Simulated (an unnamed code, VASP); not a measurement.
## Two plane-wave programs on C

```
CELL_PARAMETERS angstrom
2.41662 0.00000 0.00000
-1.20831 2.09285 0.00000
0.00000 0.00000 3.47054
ATOMIC_POSITIONS crystal
C 0.33803 0.67606 0.00000
C 0.66197 0.32394 0.00000
```

Change from the starting cell: mode 6 frozen in at +0.020 Å, equal normal strain along x, y and z -0.0167.

Alike in both runs: task single point; functional PBEsol; dispersion D3(BJ); k mesh 21 × 21 × 12; occupations gaussian, width 0.15 eV; no spin polarisation.

```csv
,VASP,unnamed code
version,VASP 6.6.1,unnamed code
potentials or method,"VASP PAW PBE potentials, release 64 (C)","scalar-relativistic, plane waves, PAW"
plane-wave cutoff (eV),520,520
valence electrons in the cell,8,8
```

The unnamed code gave:

```
gap on the k mesh at the Fermi level (eV)                     : none
pressure (GPa)                                                : 16.4
traceless stress, the component that is largest in VASP (GPa) : -16.03
rms of the force components (eV/Å)                            : 1.496
```

**Question.** Which values does VASP return?

**Answer.** gap on the k mesh at the Fermi level (eV): none; pressure (GPa): 17.2; traceless stress, the component that is largest in VASP (GPa): -16.87; rms of the force components (eV/Å): 1.497.

VASP's potentials were made for PBE, not for PBEsol, and the unnamed code warns of the same on its side. Atom by atom the forces differ by 0.001 eV/Å (rms over components). A gap of «none» marks a metal or a gap that the smearing closes.

Cost of the runs:

- unnamed code: 19 s of wall time on 1 thread of an Arm Neoverse N1, started by `dft run input.yaml --threads 1 --pin off --max-ram 2048MiB --backend cpu --events-out ev --progress --plain --runs-dir out`.

Each run was timed once on a shared host, so it is rough. A time includes anything else that the run computed. The unnamed code was a development build.
